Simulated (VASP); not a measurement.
Here is a VASP 6.6.1 calculation.

Contents of INCAR:

```
ALGO = Normal
EDIFF = 1E-6
ENCUT = 600
GGA = PE
GGA_COMPAT = False
ISIF = 2
ISMEAR = -1
ISPIN = 2
LASPH = True
LCHARG = False
LORBIT = 11
LREAL = False
LWAVE = False
MAGMOM = 0 0 0 0
NBANDS = 25
NELM = 200
PREC = Accurate
SIGMA = 0.02
```

The input KPOINTS:

```
k-points
0
Gamma
  6 6 4
```

File POSCAR:

```
ZnSb2C
1.0
    3.8930571189      0.0000000000      0.0000000000
   -1.9465285594      3.3714863633      0.0000000000
    0.0000000000      0.0000000000      6.6959902964
Zn C Sb
1 1 2
Direct
    0.3333333333      0.6666666667      0.0095565450
    0.6666666667      0.3333333333      0.5078208581
    0.3333333333      0.6666666667      0.3981606298
    0.6666666667      0.3333333333      0.8344619671
```

Potentials or basis: VASP PAW PBE potentials, release 64 (Zn, C, Sb).

Launch:

```console
$ cat potpaw_PBE.64/Zn/POTCAR potpaw_PBE.64/C/POTCAR potpaw_PBE.64/Sb/POTCAR > POTCAR
$ mpirun -np 1 vasp_std > vasp.out
```

Predict the net moment.

0.00 μB per cell.

What does it give for the band gap on the k mesh?

Zero (filled and empty bands overlap).

What does it give for the largest force?

0.165 eV/Å.

What does it give for the pressure?

1.8 GPa.

Stress tensor (GPa, compression positive):
```
1.41 0.00 0.00
0.00 1.41 0.00
0.00 0.00 2.52
```

Caveat: spin-orbit coupling is left out, which moves the levels of the heavy elements.

Run time: the PBE single point behind this (4 atoms in its input) took 1.8 min of wall time on one MPI rank of Intel Xeon 8481C. The host was shared with other jobs.
